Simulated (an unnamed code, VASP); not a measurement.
HfN: VASP beside the unnamed code

INCAR

```
PREC     = Accurate       # precision mode
ENCUT    = 520            # plane-wave cutoff, eV
EDIFF    = 1E-6           # SCF threshold, eV
ISMEAR   = 0              # smearing method
SIGMA    = 0.1            # smearing width, eV
LREAL    = F              # projectors in reciprocal space
LASPH    = T              # aspherical terms in the spheres
NELM     = 60             # most SCF steps
ALGO     = Normal         # electronic algorithm
ISIF     = 2              # what is computed and relaxed
LWAVE    = F              # write WAVECAR
LCHARG   = F              # write CHGCAR
LDIPOL   = T            
IDIPOL   = 3            
DIPOL    = 0.5 0.5 0.500
GGA      = PS             # functional
NBANDS   = 66             # bands
KPAR     = 2
```

File KPOINTS:

```
Automatic mesh
0
Gamma
  11 8 1
```

POSCAR

```
HfN
1.0
    3.1830776068      0.0000000000      0.0000000000
    0.0000000000      4.5015515216      0.0000000000
    0.0000000000      0.0000000000     24.5492328204
Hf N
7 7
Direct
    0.5000000000      0.0000000000      0.3055085287
    0.0000000000      0.5000000000      0.3703390191
    0.5000000000      0.0000000000      0.4351695096
    0.0000000000      0.5000000000      0.5000000000
    0.5000000000      0.0000000000      0.5648304904
    0.0000000000      0.5000000000      0.6296609809
    0.5000000000      0.0000000000      0.6944914713
    0.5000000000      0.5000000000      0.3055085287
    0.0000000000      0.0000000000      0.3703390191
    0.5000000000      0.5000000000      0.4351695096
    0.0000000000      0.0000000000      0.5000000000
    0.5000000000      0.5000000000      0.5648304904
    0.0000000000      0.0000000000      0.6296609809
    0.5000000000      0.5000000000      0.6944914713
```

Input for the unnamed code:

```yaml
crystal:
  lattice:
    - [3.1830776068, 0.0, 0.0]
    - [0.0, 4.5015515216, 0.0]
    - [0.0, 0.0, 24.5492328204]
  atoms:
    - { symbol: Hf, position: [0.5, 0.0, 0.3055085287] }
    - { symbol: "N", position: [0.5, 0.5, 0.3055085287] }
    - { symbol: Hf, position: [0.0, 0.5, 0.3703390191] }
    - { symbol: "N", position: [0.0, 0.0, 0.3703390191] }
    - { symbol: Hf, position: [0.5, 0.0, 0.4351695096] }
    - { symbol: "N", position: [0.5, 0.5, 0.4351695096] }
    - { symbol: Hf, position: [0.0, 0.5, 0.5] }
    - { symbol: "N", position: [0.0, 0.0, 0.5] }
    - { symbol: Hf, position: [0.5, 0.0, 0.5648304904] }
    - { symbol: "N", position: [0.5, 0.5, 0.5648304904] }
    - { symbol: Hf, position: [0.0, 0.5, 0.6296609809] }
    - { symbol: "N", position: [0.0, 0.0, 0.6296609809] }
    - { symbol: Hf, position: [0.5, 0.0, 0.6944914713] }
    - { symbol: "N", position: [0.5, 0.5, 0.6944914713] }
basis:
  ecutwfc: 420
kpoints:
  mp_grid: { grid: [11, 8, 1] }
hamiltonian:
  xc: pbesol
scf:
  occupations: { method: gaussian, width: 0.1 }
output:
  forces: true
  stress: true
  eigenvalues: true
  write_density: true
  write_potential: true
  elf: true
  volumetric_format: npy
efield:
  axis: 3
  dipole_correction: true
  ramp_width: 0.04
```

Alike in both runs: task single point; functional PBEsol; k mesh 11 × 8 × 1; occupations gaussian, width 0.1 eV; no spin polarisation.

|  | VASP | unnamed code |
| --- | --- | --- |
| version | VASP 6.6.1 | unnamed code |
| potentials or method | VASP PAW PBE potentials, release 64 (Hf_pv, N) | scalar-relativistic, plane waves, PAW |
| plane-wave cutoff (eV) | 520 | 420 |
| valence electrons in the cell | 105 | 217 |

The unnamed code gave:

| Quantity | Value |
| --- | --- |
| gap on the k mesh at the Fermi level (eV) | none |
| rms of the force components (eV/Å) | 0.461 |

Q: Which values does VASP return?

A: gap on the k mesh at the Fermi level (eV): none; rms of the force components (eV/Å): 0.480.

VASP's potentials were made for PBE, not for PBEsol. A gap of «none» marks a metal or a gap that the smearing closes. The functional is the same, so the differences come from potentials, cutoffs and numerics. VASP's potentials hold 105 valence electrons a cell and the unnamed code's 217, so a difference there can come from the potentials and not from the codes. The unnamed code's warnings: xc potential rough in thin density.

Neither program's run includes spin-orbit coupling.

Cost of the runs:

|  | VASP | unnamed code |
| --- | --- | --- |
| wall time | not given | 72 s |
| run on | 2 cores (one MPI rank each) | 2 threads |
| processor | Intel Xeon Platinum 8124M (Skylake/Cascade Lake) | Intel Xeon 6975P-C (Granite Rapids) |
| launch command | `mpirun -np 2 vasp_std > vasp.out` | `dft run input.yaml --threads 2 --pin off --max-ram 4096MiB --backend cpu --events-out ev --progress --plain --runs-dir out` |

Each run was timed once on a host shared with other jobs, which can slow it. A run may also have computed things that aren't shown. The unnamed code was a development build. These times show the scale of the cost.
